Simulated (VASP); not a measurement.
# HoSiI4 (P6/mmm) in VASP: single point with PBE

Aim: the single point of HoSiI4 with PBE.

All numbers are computed with VASP 6.6.1; they aren't measurements. Logs are shortened: lines on timing, memory, paths and dates and some standing lists are left out, and cuts for length are marked.

## 1. The cell of the first run

The structure is hexagonal, space group P6/mmm (No. 191). The conventional cell has a = 5.827 Å, b = 5.827 Å, c = 6.631 Å, α = 90.00°, β = 90.00°, γ = 120.00°. Ho (site symmetry 6/mmm) has 2 Si at 3.32 Å and 12 I at 3.74 Å within 4.4 Å. Si (site symmetry 6/mmm) has 2 Ho at 3.32 Å and 12 I at 3.77 Å within 4.4 Å. I (site symmetry 3m) has 5 I at 3.25 to 3.38 Å and 3 Ho at 3.74 Å and 3 Si at 3.77 Å within 4.3 Å.

The cell was built from a structure type or drawn by symmetry, and may not be a known phase.

## 2. Single point, PBE

The input, INCAR:

```
SYSTEM = HoSiI4
ALGO = Normal
EDIFF = 1E-6
ENCUT = 500
GGA = PE
GGA_COMPAT = .False.
ISIF = 2
ISMEAR = 0
LASPH = .True.
LCHARG = .False.
LMAXMIX = 6
LREAL = .False.
LWAVE = .False.
NBANDS = 30
NELM = 200
PREC = Accurate
SIGMA = 0.2
```

The input, KPOINTS:

```
k-points
0
Gamma
  4 4 2
  0 0 0
```

The input, POSCAR:

```
HoSiI4
1.0
    5.8272980736      0.0000000000      0.0000000000
   -2.9136490368      5.0465881672      0.0000000000
    0.0000000000      0.0000000000      6.6314840176
Ho Si I
1 1 4
Direct
    0.0000000000      0.0000000000      0.5000000000
    0.0000000000      0.0000000000      0.0000000000
    0.3333333333      0.6666666667      0.2551828016
    0.6666666667      0.3333333333      0.2551828016
    0.6666666667      0.3333333333      0.7448171984
    0.3333333333      0.6666666667      0.7448171984
```

Potentials or basis: VASP PAW PBE potentials, release 64 (Ho_3, Si, I), 4f in core.

Launch:

```sh
$ cat potpaw_PBE.64/Ho_3/POTCAR potpaw_PBE.64/Si/POTCAR potpaw_PBE.64/I/POTCAR > POTCAR
$ mpirun -np 1 vasp_std > vasp.out
```

OUTCAR:

```text
SYSTEM = HoSiI4
   EDIFF = 1E-6
   ENCUT = 500
   GGA = PE
   ISIF = 2
   ISMEAR = 0
   LASPH = .True.
   LREAL = .False.
   NELM = 200
   PREC = Accurate

 ion  position               nearest neighbor table
   1  0.000  0.000  0.500-   2 3.32   2 3.32
   2  0.000  0.000  0.000-   1 3.32   1 3.32
   3  0.333  0.667  0.255-   6 3.25   4 3.36   4 3.36   4 3.36   6 3.38
   4  0.667  0.333  0.255-   5 3.25   3 3.36   3 3.36   3 3.36   5 3.38
   5  0.667  0.333  0.745-   4 3.25   6 3.36   6 3.36   6 3.36   4 3.38
   6  0.333  0.667  0.745-   3 3.25   5 3.36   5 3.36   5 3.36   3 3.38

  LATTYP: Found a hexagonal cell.
 ALAT       =     5.8272980736
 C/A-ratio  =     1.1380032279

  Lattice vectors:

 A1 = (   5.8272980736,   0.0000000000,   0.0000000000)
 A2 = (  -2.9136490368,   5.0465881672,   0.0000000000)
 A3 = (   0.0000000000,   0.0000000000,   6.6314840176)

Analysis of symmetry for initial positions (statically):
=====================================================================
 Subroutine PRICEL returns:
 Original cell was already a primitive cell.

 Routine SETGRP: Setting up the symmetry group for a
 hexagonal supercell.

 Subroutine GETGRP returns: Found 24 space group operations
 (whereof 24 operations were pure point group operations)
 out of a pool of 24 trial point group operations.

The static configuration has the point symmetry D_6h.

Analysis of symmetry for dynamics (positions and initial velocities):
=====================================================================
 Subroutine PRICEL returns:
 Original cell was already a primitive cell.

 Routine SETGRP: Setting up the symmetry group for a
 hexagonal supercell.

 Subroutine GETGRP returns: Found 24 space group operations
 (whereof 24 operations were pure point group operations)
 out of a pool of 24 trial point group operations.

The dynamic configuration has the point symmetry D_6h.

 Subroutine INISYM returns: Found 24 space group operations
 (whereof 24 operations are pure point group operations),
 and found     1 'primitive' translations

----------------------------------------------------------------------------------------

                                     Primitive cell

  volume of cell :     195.0185

  direct lattice vectors                    reciprocal lattice vectors
     5.827298074  0.000000000  0.000000000     0.171606118  0.099076838  0.000000000
    -2.913649037  5.046588167  0.000000000     0.000000000  0.198153677  0.000000000
     0.000000000  0.000000000  6.631484018     0.000000000  0.000000000  0.150795809

  length of vectors
     5.827298074  5.827298074  6.631484018     0.198153677  0.198153677  0.150795809

  position of ions in fractional coordinates (direct lattice)
     0.000000000  0.000000000  0.500000000
     0.000000000  0.000000000  0.000000000
     0.333333333  0.666666667  0.255182802
     0.666666667  0.333333333  0.255182802
     0.666666667  0.333333333  0.744817198
     0.333333333  0.666666667  0.744817198

  ion indices of the primitive-cell ions
   primitive index   ion index
                 1           1
                 2           2
                 3           3
                 4           4
                 5           5
                 6           6

----------------------------------------------------------------------------------------

 KPOINTS: k-points

Automatic generation of k-mesh.
 Grid dimensions read from file:
 generate k-points for:    4    4    2

 Generating k-lattice:

  Cartesian coordinates                     Fractional coordinates (reciprocal lattice)
     0.042901529  0.024769210  0.000000000     0.250000000  0.000000000  0.000000000
     0.000000000  0.049538419  0.000000000     0.000000000  0.250000000  0.000000000
     0.000000000  0.000000000  0.075397905     0.000000000  0.000000000  0.500000000

  Length of vectors
     0.049538419  0.049538419  0.075397905

  Shift w.r.t. Gamma in fractional coordinates (k-lattice)
     0.000000000  0.000000000  0.000000000

 Subroutine IBZKPT returns following result:
 ===========================================

 Found      8 irreducible k-points:

 Following reciprocal coordinates:
            Coordinates               Weight
  0.000000  0.000000  0.000000      1.000000
  0.250000  0.000000  0.000000      6.000000
  0.500000  0.000000  0.000000      3.000000
  0.250000  0.250000  0.000000      6.000000
  0.000000  0.000000  0.500000      1.000000
  0.250000  0.000000  0.500000      6.000000
  0.500000  0.000000  0.500000      3.000000
  0.250000  0.250000  0.500000      6.000000
   k-points           NKPTS =      8   k-points in BZ     NKDIM =      8   number of bands    NBANDS=     30
   number of dos      NEDOS =    301   number of ions     NIONS =      6
   total plane-waves  NPLWV =  84672
   dimension x,y,z NGX =    42 NGY =   42 NGZ =   48
   dimension x,y,z NGXF=    84 NGYF=   84 NGZF=   96
   ions per type =               1   1   4
   NGX,Y,Z   is equivalent  to a cutoff of  11.98, 11.98, 12.03 a.u.
   NGXF,Y,Z  is equivalent  to a cutoff of  23.96, 23.96, 24.07 a.u.
 SYSTEM =  HoSiI4
   PREC   = accura    normal or accurate (medium, high low for compatibility)
   ISTART =      0    job   : 0-new  1-cont  2-samecut
   ICHARG =      2    charge: 1-file 2-atom 10-const
   ISPIN  =      1    spin polarized calculation?
   LNONCOLLINEAR =      F non collinear calculations
   LSORBIT =      F    spin-orbit coupling
   LASPH  =      T    aspherical Exc in radial PAW
   ENCUT  =  500.0 eV  36.75 Ry    6.06 a.u.  10.62 10.62 12.09*2*pi/ulx,y,z
   NELM   =    200;   NELMIN=  2; NELMDL= -5     # of ELM steps
   EDIFF  = 0.1E-05   stopping-criterion for ELM
   LREAL  =      F    real-space projection
   EDIFFG = 0.1E-04   stopping-criterion for IOM
   NSW    =      0    number of steps for IOM
   IBRION =     -1    ionic relax: 0-MD 1-quasi-New 2-CG
   NFREE  =      0    steps in history (QN), initial steepest desc. (CG)
   ISIF   =      2    stress and relaxation
   ISYM   =      2    0-nonsym 1-usesym 2-fastsym
   POTIM  = 0.5000    time-step for ionic-motion
   TEBEG  =    0.0;   TEEND  =   0.0 temperature during run
   PSTRESS=    0.0 pullay stress
   NELECT =      41.0000    total number of electrons
   NUPDOWN=      -1.0000    fix difference up-down
   EMIN   =  10.00;   EMAX   =-10.00  energy-range for DOS
   EFERMI =   0.00;   METHOD = LEGACY
   ISMEAR =     0;   SIGMA  =   0.20  broadening in eV -4-tet -1-fermi 0-gaus
   EFERMI_NEDOS =   21; number of points for ismear=-14 and -15
   IALGO  =     38    algorithm
   IMIX   =      4    mixing-type and parameters
     AMIX     =   0.40;   BMIX     =  1.00
     AMIX_MAG =   1.60;   BMIX_MAG =  1.00
  volume/ion in A,a.u.               =      32.50       219.34
  Fermi-wavevector in a.u.,A,eV,Ry     =   0.973444  1.839542 12.892781  0.947593
  Thomas-Fermi vector in A             =   2.103824
   LORBIT       =      0    0 simple, 1 ext, 2 COOP (PROOUT), +10 PAW based schemes
   GGA     = PE    functional components
   LHFCALC =     F    Hartree Fock is set to
   AEXX    =    0.0000 exact exchange contribution
   IVDW    =     0    specifies the selected vdW correction
   LEPSILON=     F    determine dielectric tensor
   LRPA    =     F    only Hartree local field effects (RPA)
 non-spin polarized calculation
 Gauss-broadening in eV      SIGMA  =   0.20
  energy-cutoff  :      500.00
  volume of cell :      195.02
 maximum number of plane-waves:      4980
   NGX = 21   NGY = 21   NGZ = 25

 number of electron      41.0000011 magnetization

 Free energy of the ion-electron system (eV)
  ---------------------------------------------------
  ext. energy  EPLUGINS =         0.00000000
  ---------------------------------------------------
  free energy    TOTEN  =       -14.46544334 eV

  energy without entropy =      -14.36064414  energy(sigma->0) =      -14.41304374

 E-fermi :   5.5832     XC(G=0):  -9.2139

 val. band max:        5.5531089786   @ k =   0.5000   0.0000   0.0000
 cond. band min:       5.6020549218   @ k =   0.2500   0.0000   0.0000
 fundamental gap:      0.0489459432
 Fermi energy:         5.5832053465

 k-point     1 :       0.0000    0.0000    0.0000
  band No.  band energies     occupation
      1     -20.7354      2.00000
      2     -20.7354      2.00000
      3     -20.5102      2.00000
      4      -8.9664      2.00000
      5      -7.7486      2.00000
      6      -7.3447      2.00000
[... 22 lines left out ...]
     29       7.8198      0.00000
     30      10.1936      0.00000

 k-point     2 :       0.2500    0.0000    0.0000
  band No.  band energies     occupation
      1     -20.7363      2.00000
      2     -20.7356      2.00000
      3     -20.5100      2.00000
      4      -8.7842      2.00000
      5      -7.6017      2.00000
      6      -7.5909      2.00000
[... 22 lines left out ...]
     29       7.5633      0.00000
     30       9.3652      0.00000

 k-point     3 :       0.5000    0.0000    0.0000
  band No.  band energies     occupation
      1     -20.7372      2.00000
      2     -20.7357      2.00000
      3     -20.5098      2.00000
      4      -8.4712      2.00000
      5      -7.9818      2.00000
      6      -7.3176      2.00000
[... 22 lines left out ...]
     29       7.3596      0.00000
     30       8.7485      0.00000

 k-point     4 :       0.2500    0.2500    0.0000
  band No.  band energies     occupation
      1     -20.7368      2.00000
      2     -20.7361      2.00000
      3     -20.5098      2.00000
      4      -8.4813      2.00000
      5      -7.9675      2.00000
      6      -7.3164      2.00000
[... 22 lines left out ...]
     29       7.4516      0.00000
     30       9.6815      0.00000

 k-point     5 :       0.0000    0.0000    0.5000
  band No.  band energies     occupation
      1     -20.7354      2.00000
      2     -20.7354      2.00000
      3     -20.5105      2.00000
      4      -8.5489      2.00000
      5      -8.3325      2.00000
      6      -6.9543      2.00000
[... 22 lines left out ...]
     29      10.7304      0.00000
     30      10.9220      0.00000

 k-point     6 :       0.2500    0.0000    0.5000
  band No.  band energies     occupation
      1     -20.7363      2.00000
      2     -20.7356      2.00000
      3     -20.5103      2.00000
      4      -8.3711      2.00000
      5      -8.1645      2.00000
      6      -7.2094      2.00000
[... 22 lines left out ...]
     29       9.8259      0.00000
     30      10.4465      0.00000

 k-point     7 :       0.5000    0.0000    0.5000
  band No.  band energies     occupation
      1     -20.7372      2.00000
      2     -20.7357      2.00000
      3     -20.5102      2.00000
      4      -8.0663      2.00000
      5      -7.8735      2.00000
      6      -7.5836      2.00000
[... 22 lines left out ...]
     29       9.7660      0.00000
     30       9.9885      0.00000

 k-point     8 :       0.2500    0.2500    0.5000
  band No.  band energies     occupation
      1     -20.7368      2.00000
      2     -20.7361      2.00000
      3     -20.5102      2.00000
      4      -8.0755      2.00000
      5      -7.8756      2.00000
      6      -7.5710      2.00000
[... 22 lines left out ...]
     29       9.8913      0.00000
     30      10.3889      0.00000

------------------------ aborting loop because EDIFF is reached ----------------------------------------

  FORCE on cell =-STRESS in cart. coord.  units (eV):
  Direction    XX          YY          ZZ          XY          YZ          ZX
  --------------------------------------------------------------------------------------
  -------------------------------------------------------------------------------------
  Total        0.8606507      0.8606507     -0.2953524      0.0000000      0.0000000     -0.0000000
  in kB        7.0706881      7.0706881     -2.4264716      0.0000000      0.0000000     -0.0000000
  external PRESSURE =       3.9049682 kB  Pullay stress =       0.0000000 kB

 VOLUME and BASIS-vectors are now :
 -----------------------------------------------------------------------------
  energy-cutoff  :      500.00
  volume of cell :      195.02
      direct lattice vectors                 reciprocal lattice vectors
     5.827298074  0.000000000  0.000000000     0.171606118  0.099076838  0.000000000
    -2.913649037  5.046588167  0.000000000     0.000000000  0.198153677  0.000000000
     0.000000000  0.000000000  6.631484018     0.000000000  0.000000000  0.150795809

 POSITION                                       TOTAL-FORCE (eV/Angst)
 -----------------------------------------------------------------------------------
      0.00000      0.00000      3.31574        -0.000000      0.000000      0.000000
      0.00000      0.00000      0.00000        -0.000000      0.000000      0.000000
     -0.00000      3.36439      1.69224        -0.000000     -0.000000      0.016054
      2.91365      1.68220      1.69224         0.000000      0.000000      0.016054
      2.91365      1.68220      4.93924         0.000000     -0.000000     -0.016054
     -0.00000      3.36439      4.93924        -0.000000      0.000000     -0.016054
 -----------------------------------------------------------------------------------
    total drift:                               -0.000000      0.000000     -0.000000

  FREE ENERGIE OF THE ION-ELECTRON SYSTEM (eV)
  ---------------------------------------------------
  free  energy   TOTEN  =       -14.4654433382 eV

  energy  without entropy=      -14.3606441367  energy(sigma->0) =      -14.41304374
```

Wall time 37 s (1 thread of Intel Xeon 6975P-C (Granite Rapids), shared host); peak memory 0.29 GiB.

Results:

```
Free energy            : -14.4654 eV
Pressure               : 0.4 GPa
Largest force          : 0.016 eV/Å
Band gap on the k mesh : zero (an odd number of electrons rules out a gap without spin polarisation)
```

Forces on the atoms (eV/Å):
```
Ho   0.000  0.000  0.000
Si   0.000  0.000  0.000
I    0.000  0.000  0.016
I    0.000  0.000  0.016
I    0.000  0.000 -0.016
I    0.000  0.000 -0.016
```

Caveat: the k points lie up to 0.47 Å⁻¹ apart, too coarse for converged energies and pressures of a metal; spin-orbit coupling is left out, which moves the levels of the heavy elements; the 4f electrons are frozen in the core, so they carry no moment and show no levels; an odd number of electrons without spin polarisation forces a metal; a magnetic or distorted state may lie lower; the run has no spin polarisation. Spin polarisation is off, so any magnetic state and its effect on volume and gap are missing.
